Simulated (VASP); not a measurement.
# Hf4Si3O16 (a cell with a defect) (vacancy hop of Si) in VASP: further runs

The runs below take Hf4Si3O16 (a cell with a defect) (vacancy hop of Si) through single point, with PBE.

Program: VASP 6.6.1. These are calculated values, not measurements. Logs are shortened: lines on timing, memory, paths and dates and some standing lists are left out, and cuts for length are marked.

**1. The cell of the first run**

The cell holds a defect, 23 atoms: a = 6.645 Å, b = 6.645 Å, c = 6.014 Å, α = 90.00°, β = 90.00°, γ = 90.00°.

**2. Single point, PBE**

Input file INCAR:

```
ALGO = Normal
EDIFF = 1E-6
ENCUT = 520
GGA = PE
GGA_COMPAT = F
ISIF = 2
ISMEAR = -1
LASPH = T
LCHARG = T
LELF = T
LREAL = F
LVHAR = T
LWAVE = F
NBANDS = 91
NELM = 120
PREC = Accurate
SIGMA = 0.01
```

Input file KPOINTS:

```
k-points
0
Gamma
  1 1 1
```

Input file POSCAR:

```
Hf4Si3O16
1.0
    6.6453439200      0.0000000000      0.0000000000
    0.0000000000      6.6453439200      0.0000000000
    0.0000000000      0.0000000000      6.0143162900
Hf Si O
4 3 16
Direct
    0.0334987929     -0.0232618510      0.0639301263
    0.4480032991      0.5730762841      0.4741574707
   -0.0327515028      0.4752073088      0.2867022479
    0.5417722609      0.0513759715      0.7901972179
    0.1377411028      0.4771068342      0.8558675254
    0.4932904962      0.0077151763      0.2563140889
    0.0331061872     -0.0352154836      0.5647677701
   -0.0163860594      0.7742163629      0.4022866247
    0.4810978993      0.3807062555      0.7612211894
    0.1384826746      0.4772118702      0.5851404932
    0.7133295217     -0.0160217441      0.1340185586
    0.3667467071      0.1269076530      0.0603682917
    0.7015203511      0.4065672195      0.4044484664
    0.0520614139      0.1458595690      0.3744606854
    0.5543363962      0.7699022145      0.6555039359
    0.3762812023      0.5023967217     -0.0722959983
    0.8551387360      0.0203638821      0.7470011192
    0.0368500115      0.6588715426      1.0002578365
    0.4823291373      0.1414450495      0.4788614135
    0.0175506342      0.2979761505      0.9835184441
    0.3455076257      0.8099591330      0.2805700463
    0.2098266120     -0.0640501086      0.7538487804
    0.6685551649      0.5473852134      0.2139411926
```

Potentials or basis: VASP PAW PBE potentials, release 64 (Hf_pv, Si, O).

Started as:

```console
$ cat potpaw_PBE.64/Hf_pv/POTCAR potpaw_PBE.64/Si/POTCAR potpaw_PBE.64/O/POTCAR > POTCAR
$ mpirun -np 1 vasp_gam > vasp.out
```

OUTCAR:

```text
EDIFF = 1E-6
   ENCUT = 520
   GGA = PE
   ISIF = 2
   ISMEAR = -1
   LASPH = T
   LREAL = F
   NELM = 120
   PREC = Accurate

 ion  position               nearest neighbor table
   1  0.033  0.977  0.064-  18 2.15  11 2.17  14 2.18  20 2.19  22 2.22  17 2.26  12 2.43   8 2.46
                            21 2.69   7 3.00   7 3.01   6 3.27   3 3.60   3 3.62   4 3.69   4 3.79
   2  0.448  0.573  0.474-  15 1.84  13 2.06  21 2.07  23 2.15   9 2.16  10 2.25  16 2.81  19 2.88
                             5 3.15   6 3.19   3 3.45   3 3.69   4 3.76
   3  0.967  0.475  0.287-  13 1.96  23 2.09   8 2.11  10 2.13  18 2.16  20 2.20  14 2.32   5 2.83
                             2 3.45   1 3.60   1 3.62   2 3.69
   4  0.542  0.051  0.790-  19 2.01  15 2.04  12 2.06  17 2.11   9 2.23  22 2.35  11 2.40   6 2.84
                             6 3.24   1 3.69   2 3.76   1 3.79
   5  0.138  0.477  0.856-  20 1.63  10 1.63  18 1.63  16 1.65   9 2.44   3 2.83   2 3.15
   6  0.493  0.008  0.256-  19 1.61  11 1.64  21 1.65  12 1.65   4 2.84   2 3.19   4 3.24   1 3.27

   7  0.033  0.965  0.565-   8 1.63  22 1.65  17 1.65  14 1.67   1 3.00   1 3.01
   8  0.984  0.774  0.402-   7 1.63   3 2.11   1 2.46
   9  0.481  0.381  0.761-  16 1.46   2 2.16   4 2.23   5 2.44
  10  0.138  0.477  0.585-   5 1.63   3 2.13   2 2.25
  11  0.713  0.984  0.134-   6 1.64   1 2.17   4 2.40
  12  0.367  0.127  0.060-   6 1.65   4 2.06   1 2.43
  13  0.702  0.407  0.404-  23 1.50   3 1.96   2 2.06
  14  0.052  0.146  0.374-   7 1.67   1 2.18   3 2.32
  15  0.554  0.770  0.656-   2 1.84   4 2.04
  16  0.376  0.502  0.928-   9 1.46   5 1.65   2 2.81
  17  0.855  0.020  0.747-   7 1.65   4 2.11   1 2.26
  18  0.037  0.659  0.000-   5 1.63   1 2.15   3 2.16
  19  0.482  0.141  0.479-   6 1.61   4 2.01   2 2.88
  20  0.018  0.298  0.984-   5 1.63   1 2.19   3 2.20
  21  0.346  0.810  0.281-   6 1.65   2 2.07   1 2.69
  22  0.210  0.936  0.754-   7 1.65   1 2.22   4 2.35
  23  0.669  0.547  0.214-  13 1.50   3 2.09   2 2.15

  LATTYP: Found a simple tetragonal cell.
 ALAT       =     6.6453439200
 C/A-ratio  =     0.9050421411

  Lattice vectors:

 A1 = (   6.6453439200,   0.0000000000,   0.0000000000)
 A2 = (   0.0000000000,   6.6453439200,   0.0000000000)
 A3 = (   0.0000000000,   0.0000000000,   6.0143162900)

Analysis of symmetry for initial positions (statically):
=====================================================================
 Subroutine PRICEL returns:
 Original cell was already a primitive cell.

 Routine SETGRP: Setting up the symmetry group for a
 simple tetragonal supercell.

 Subroutine GETGRP returns: Found  1 space group operations
 (whereof  1 operations were pure point group operations)
 out of a pool of 16 trial point group operations.

The static configuration has the point symmetry C_1 .

Analysis of symmetry for dynamics (positions and initial velocities):
=====================================================================
 Subroutine PRICEL returns:
 Original cell was already a primitive cell.

 Routine SETGRP: Setting up the symmetry group for a
 simple tetragonal supercell.

 Subroutine GETGRP returns: Found  1 space group operations
 (whereof  1 operations were pure point group operations)
 out of a pool of 16 trial point group operations.

The dynamic configuration has the point symmetry C_1 .

 Subroutine INISYM returns: Found  1 space group operations
 (whereof  1 operations are pure point group operations),
 and found     1 'primitive' translations

----------------------------------------------------------------------------------------

                                     Primitive cell

  volume of cell :     265.5958

  direct lattice vectors                    reciprocal lattice vectors
     6.645343920  0.000000000  0.000000000     0.150481301  0.000000000  0.000000000
     0.000000000  6.645343920  0.000000000     0.000000000  0.150481301  0.000000000
     0.000000000  0.000000000  6.014316290     0.000000000  0.000000000  0.166269939

  length of vectors
     6.645343920  6.645343920  6.014316290     0.150481301  0.150481301  0.166269939

  position of ions in fractional coordinates (direct lattice)
     0.033498793  0.976738149  0.063930126
     0.448003299  0.573076284  0.474157471
     0.967248497  0.475207309  0.286702248
     0.541772261  0.051375972  0.790197218
     0.137741103  0.477106834  0.855867525
     0.493290496  0.007715176  0.256314089
[... 15 lines left out ...]
     0.209826612  0.935949891  0.753848780
     0.668555165  0.547385213  0.213941193

  ion indices of the primitive-cell ions
   primitive index   ion index
                 1           1
                 2           2
                 3           3
                 4           4
                 5           5
                 6           6
[... 15 lines left out ...]
                22          22
                23          23

----------------------------------------------------------------------------------------

 KPOINTS: k-points

Automatic generation of k-mesh.
 Grid dimensions read from file:
 generate k-points for:    1    1    1

 Generating k-lattice:

  Cartesian coordinates                     Fractional coordinates (reciprocal lattice)
     0.150481301  0.000000000  0.000000000     1.000000000  0.000000000  0.000000000
     0.000000000  0.150481301  0.000000000     0.000000000  1.000000000  0.000000000
     0.000000000  0.000000000  0.166269939     0.000000000  0.000000000  1.000000000

  Length of vectors
     0.150481301  0.150481301  0.166269939

  Shift w.r.t. Gamma in fractional coordinates (k-lattice)
     0.000000000  0.000000000  0.000000000

 Subroutine IBZKPT returns following result:
 ===========================================

 Found      1 irreducible k-points:

 Following reciprocal coordinates:
            Coordinates               Weight
  0.000000  0.000000  0.000000      1.000000
   k-points           NKPTS =      1   k-points in BZ     NKDIM =      1   number of bands    NBANDS=     91
   number of dos      NEDOS =    301   number of ions     NIONS =     23
   total plane-waves  NPLWV = 120000
   dimension x,y,z NGX =    50 NGY =   50 NGZ =   48
   dimension x,y,z NGXF=   100 NGYF=  100 NGZF=   96
   ions per type =               4   3  16
   NGX,Y,Z   is equivalent  to a cutoff of  12.51, 12.51, 13.27 a.u.
   NGXF,Y,Z  is equivalent  to a cutoff of  25.02, 25.02, 26.54 a.u.
 SYSTEM =  unknown system
   PREC   = accura    normal or accurate (medium, high low for compatibility)
   ISTART =      0    job   : 0-new  1-cont  2-samecut
   ICHARG =      2    charge: 1-file 2-atom 10-const
   ISPIN  =      1    spin polarized calculation?
   LNONCOLLINEAR =      F non collinear calculations
   LSORBIT =      F    spin-orbit coupling
   LASPH  =      T    aspherical Exc in radial PAW
   ENCUT  =  520.0 eV  38.22 Ry    6.18 a.u.  12.36 12.36 11.18*2*pi/ulx,y,z
   NELM   =    120;   NELMIN=  2; NELMDL= -5     # of ELM steps
   EDIFF  = 0.1E-05   stopping-criterion for ELM
   LREAL  =      F    real-space projection
   EDIFFG = 0.1E-04   stopping-criterion for IOM
   NSW    =      0    number of steps for IOM
   IBRION =     -1    ionic relax: 0-MD 1-quasi-New 2-CG
   NFREE  =      0    steps in history (QN), initial steepest desc. (CG)
   ISIF   =      2    stress and relaxation
   ISYM   =      2    0-nonsym 1-usesym 2-fastsym
   POTIM  = 0.5000    time-step for ionic-motion
   TEBEG  =    0.0;   TEEND  =   0.0 temperature during run
   PSTRESS=    0.0 pullay stress
   NELECT =     148.0000    total number of electrons
   NUPDOWN=      -1.0000    fix difference up-down
   EMIN   =  10.00;   EMAX   =-10.00  energy-range for DOS
   EFERMI =   0.00;   METHOD = LEGACY
   ISMEAR =    -1;   SIGMA  =   0.01  broadening in eV -4-tet -1-fermi 0-gaus
   EFERMI_NEDOS =   21; number of points for ismear=-14 and -15
   IALGO  =     38    algorithm
   IMIX   =      4    mixing-type and parameters
     AMIX     =   0.40;   BMIX     =  1.00
     AMIX_MAG =   1.60;   BMIX_MAG =  1.00
  volume/ion in A,a.u.               =      11.55        77.93
  Fermi-wavevector in a.u.,A,eV,Ry     =   1.347168  2.545778 24.692682  1.814861
  Thomas-Fermi vector in A             =   2.474940
   LORBIT       =      0    0 simple, 1 ext, 2 COOP (PROOUT), +10 PAW based schemes
   GGA     = PE    functional components
   LHFCALC =     F    Hartree Fock is set to
   AEXX    =    0.0000 exact exchange contribution
   IVDW    =     0    specifies the selected vdW correction
   LEPSILON=     F    determine dielectric tensor
   LRPA    =     F    only Hartree local field effects (RPA)
 non-spin polarized calculation
  energy-cutoff  :      520.00
  volume of cell :      265.60
 maximum number of plane-waves:      3592
 NGX is ok and might be reduce to    50
   NGX = 25   NGY = 25   NGZ = 23

 number of electron     147.9999998 magnetization

 Free energy of the ion-electron system (eV)
  ---------------------------------------------------
  ext. energy  EPLUGINS =         0.00000000
  ---------------------------------------------------
  free energy    TOTEN  =      -194.27536386 eV

  energy without entropy =     -194.27536386  energy(sigma->0) =     -194.27536386

 E-fermi :   3.1361     XC(G=0): -10.5735

 val. band max:        2.7843368589   @ k =   0.0000   0.0000   0.0000
 cond. band min:       6.3916842493   @ k =   0.0000   0.0000   0.0000
 fundamental gap:      3.6073473904
 Fermi energy:         3.1361086553

 k-point     1 :       0.0000    0.0000    0.0000
  band No.  band energies     occupation
      1     -27.8583      2.00000
      2     -27.5419      2.00000
      3     -27.4866      2.00000
      4     -27.4030      2.00000
      5     -27.3113      2.00000
      6     -27.2024      2.00000
[... 78 lines left out ...]
     85       8.7077      0.00000
     86       8.8733      0.00000
 [bands above 86 left out]

------------------------ aborting loop because EDIFF is reached ----------------------------------------

  FORCE on cell =-STRESS in cart. coord.  units (eV):
  Direction    XX          YY          ZZ          XY          YZ          ZX
  --------------------------------------------------------------------------------------
  -------------------------------------------------------------------------------------
  Total       11.8364544      3.0178491      9.7262081      3.0536933     -1.9459411     -0.0904486
  in kB       71.4021062     18.2048422     58.6722784     18.4210683    -11.7386753     -0.5456214
  external PRESSURE =      49.4264089 kB  Pullay stress =       0.0000000 kB

 VOLUME and BASIS-vectors are now :
 -----------------------------------------------------------------------------
  energy-cutoff  :      520.00
  volume of cell :      265.60
      direct lattice vectors                 reciprocal lattice vectors
     6.645343920  0.000000000  0.000000000     0.150481301  0.000000000  0.000000000
     0.000000000  6.645343920  0.000000000     0.000000000  0.150481301  0.000000000
     0.000000000  0.000000000  6.014316290     0.000000000  0.000000000  0.166269939

 POSITION                                       TOTAL-FORCE (eV/Angst)
 -----------------------------------------------------------------------------------
      0.22261      6.49076      0.38450         0.174323     -0.024550      0.170814
      2.97714      3.80829      2.85173         0.312990     -0.146647      0.417806
      6.42770      3.15792      1.72432         0.300448      0.382673      0.012300
      3.60026      0.34141      4.75250        -0.143022     -0.401857     -0.198578
      0.91534      3.17054      5.14746        -0.471810      0.166308     -0.560294
      3.27808      0.05127      1.54155        -0.174669      0.092386      0.123369
[... 15 lines left out ...]
      1.39437      6.21971      4.53389         0.038634      0.247761     -0.237189
      4.44278      3.63756      1.28671         0.020786      0.373357     -0.396521
 -----------------------------------------------------------------------------------
    total drift:                                0.000797     -0.000500      0.000224

  FREE ENERGIE OF THE ION-ELECTRON SYSTEM (eV)
  ---------------------------------------------------
  free  energy   TOTEN  =      -194.2753638608 eV

  energy  without entropy=     -194.2753638608  energy(sigma->0) =     -194.27536386
```

Wall time 42 s (1 thread of AMD EPYC 7R43 (Zen 3), shared host); peak memory 0.28 GiB.

Results:

```
Free energy            : -194.2754 eV
Pressure               : 4.9 GPa
Largest force          : 1.072 eV/Å
Band gap on the k mesh : 3.61 eV
```

Forces on the atoms (eV/Å):
```
Hf   0.174 -0.025  0.171
Hf   0.313 -0.147  0.418
Hf   0.300  0.383  0.012
Hf  -0.143 -0.402 -0.199
Si  -0.472  0.166 -0.560
Si  -0.175  0.092  0.123
Si  -0.235  0.348  0.057
O   -0.567 -0.134 -0.310
O    0.522 -0.381  0.152
O    0.276  0.227 -0.059
O   -0.081 -0.231 -0.211
O   -0.287 -0.265 -0.078
O    0.427 -0.691  0.699
O   -0.118  0.272 -0.422
O    0.604  0.323  0.259
O    0.260  0.194  0.502
O   -0.429  0.082 -0.154
O   -0.281  0.419 -0.034
O   -0.244 -0.326  0.165
O   -0.088 -0.013  0.271
O    0.184 -0.511 -0.169
O    0.039  0.248 -0.237
O    0.021  0.373 -0.397
```

Levels at points of the mesh, in eV from the valence-band top:
```csv
k point,band 70,band 71,band 72,band 73,band 74,band 75,band 76,band 77,band 78,band 79
"(0.00, 0.00, 0.00)",-0.52,-0.34,-0.24,-0.03,0.00,3.61,4.04,4.34,4.74,5.04
```

Caveat: the k points lie up to 1.04 Å⁻¹ apart; spin-orbit coupling is left out, which moves the levels of the heavy elements.

**3. Single point, PBE**

Input file INCAR:

```
PREC = Accurate
ENCUT = 520
EDIFF = 1E-6
ISMEAR = -1
SIGMA = 0.01
LREAL = False
LASPH = True
NELM = 120
ALGO = Normal
ISIF = 2
LWAVE = False
LCHARG = False
GGA = PE
NBANDS = 91
GGA_COMPAT = False
```

Input file KPOINTS:

```
regular mesh
0
Gamma
  1 1 1
```

Input file POSCAR:

```
Hf4Si3O16
1.0
    6.6453439200      0.0000000000      0.0000000000
    0.0000000000      6.6453439200      0.0000000000
    0.0000000000      0.0000000000      6.0143162900
Hf Si O
4 3 16
Direct
    0.0527996751     -0.0390139326      0.0371363908
    0.4223242670      0.5346316222      0.4404976181
   -0.0224444366      0.4535071527      0.2545745728
    0.5502336740      0.0617247211      0.7560723083
    0.1513580053      0.4681401049      0.8283438648
    0.5523687027      0.0433244695      0.2636662130
    0.0486269791     -0.0460188372      0.5271528545
    0.0958103911      0.7775817267      0.3429751447
    0.3903809993      0.3390986271      0.7610825203
    0.1057924177      0.4480171434      0.5597903133
    0.7327525947      0.0252814605      0.0761014183
    0.3701281724      0.0408279847      0.0806425829
    0.7487078261      0.5917084273      0.4607123846
    0.0322368567      0.1365095638      0.3464189277
    0.3494877057      0.6466405730      0.7685891092
    0.2813718932      0.4601831052      0.1725770561
    0.8528321586     -0.0441691210      0.6907039470
    0.0115408624      0.6467036246      0.9540474301
    0.5914265759      0.2409238738      0.4278945230
    0.0240959688      0.2730943683      0.9416540014
    0.5030969112      0.8812359557      0.4635660756
    0.2341012021     -0.0438663527      0.7234516427
    0.6830234905      0.6096038142      0.2332911893
```

Potentials or basis: VASP PAW PBE potentials, release 64 (Hf_pv, Si, O).

Started as:

```console
$ cat potpaw_PBE.64/Hf_pv/POTCAR potpaw_PBE.64/Si/POTCAR potpaw_PBE.64/O/POTCAR > POTCAR
$ mpirun -np 1 vasp_gam > vasp.out
```

Run time: 2 min. Hardware: 1 thread of AMD EPYC 7R43 (Zen 3), shared host; peak memory 0.3 GiB.

It converged, with:

| Quantity | Value |
| --- | --- |
| Free energy | -193.8559 eV |
| Pressure | -1.5 GPa |
| Largest force | 1.495 eV/Å |
| Band gap on the k mesh | 0.05 eV |

Forces in eV/Å, atoms in the order of the input:
```
Hf  -0.060  0.133 -0.125
Hf   0.222 -0.237  0.191
Hf   0.196  0.080  0.088
Hf  -0.312 -0.174  0.005
Si   1.346 -0.229  0.610
Si  -0.310  0.050 -0.048
Si  -0.245  0.250  0.046
O   -0.109 -0.085 -0.259
O    0.239 -0.269  0.043
O   -0.026  0.334 -0.181
O    0.079 -0.202 -0.055
O   -0.351 -0.170 -0.074
O    0.331 -0.359  0.372
O   -0.212  0.267 -0.220
O    0.528  0.112  0.190
O   -0.151  0.125  0.032
O   -0.358  0.128  0.014
O   -0.273  0.394  0.077
O   -0.195  0.013 -0.043
O   -0.175  0.083  0.171
O    0.137 -0.242 -0.115
O   -0.191  0.360 -0.233
O   -0.109 -0.360 -0.486
```

Stress tensor (GPa, compression positive):
```
-2.47  1.32  0.43
 1.32 -3.74  1.27
 0.43  1.27  1.59
```

Levels at points of the mesh, in eV from the valence-band top:
| k point | band 72 | band 73 | band 74 | band 75 | band 76 | band 77 |
| --- | --- | --- | --- | --- | --- | --- |
| (0.00, 0.00, 0.00) | -0.46 | -0.26 | 0.00 | 0.05 | 3.45 | 4.27 |

Caveat: the k points lie up to 1.04 Å⁻¹ apart; spin-orbit coupling is left out, which moves the levels of the heavy elements.
